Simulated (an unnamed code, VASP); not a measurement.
Ta2NbO2 in VASP and in the unnamed code

```xyz
10
Lattice="4.4369 0.0000 0.0000 -1.0120 4.9034 0.0000 -0.3362 -0.3912 7.7007" Properties=species:S:1:pos:R:3 pbc="T T T"
Ta    1.9364    0.2446    0.3005
Ta    1.4264    4.4888    4.2474
Ta   -0.3562    2.0495    0.3252
Ta    3.5570    2.8455    4.2233
Nb    1.3771    2.1402    5.9912
Nb    1.2754    1.7937    2.8944
O     2.3154    0.0048    2.2353
O     1.1220    4.2590    6.1642
O    -0.6354    2.5280    2.1718
O     3.5932    2.4023    6.0996
```

Change from the starting cell: the structure that the rattled cell fell into.

Alike in both runs: task single point; functional PBE; k mesh 4 × 4 × 2; occupations gaussian, width 0.1 eV; no spin polarisation.

```csv
,VASP,unnamed code
version,VASP 6.6.1,unnamed code
potentials or method,"VASP PAW PBE potentials, release 64 (Ta_sv_GW, Nb_sv, O)","scalar-relativistic, plane waves, PAW"
plane-wave cutoff (eV),700,420
valence electrons in the cell,102,102
```

|  | VASP | unnamed code | unnamed code less VASP |
| --- | --- | --- | --- |
| gap on the k mesh at the Fermi level (eV) | none | none | - |
| pressure (GPa) | -0.8 | -0.6 | +0.20 |
| traceless stress, the component that is largest in VASP (GPa) | 3.56 | 3.31 | -0.253 |
| rms of the force components (eV/Å) | 0.616 | 0.606 | -0.0104 |

Atom by atom the forces differ by 0.017 eV/Å (rms over components). A gap of «none» marks a metal or a gap that the smearing closes.

The k mesh is coarse, so the values compare programs but aren't converged. Neither program's run includes spin-orbit coupling.

Run times:

|  | VASP | unnamed code |
| --- | --- | --- |
| wall time | not given | 14 s |
| run on | 1 core | 1 thread |
| processor | Intel Xeon Platinum 8488C (Sapphire Rapids) | Intel Xeon Platinum 8223CL (Skylake/Cascade Lake) |
| launch command | `mpirun -np 1 vasp_std > vasp.out` | `dft run input.yaml --threads 1 --pin off --max-ram 2560MiB --backend cpu --events-out ev --progress --plain --runs-dir out` |

Each time is that of a single run on a host shared with other jobs, which can slow it. A time includes anything else that the run computed. The unnamed code was a development build. These times show the scale of the cost.
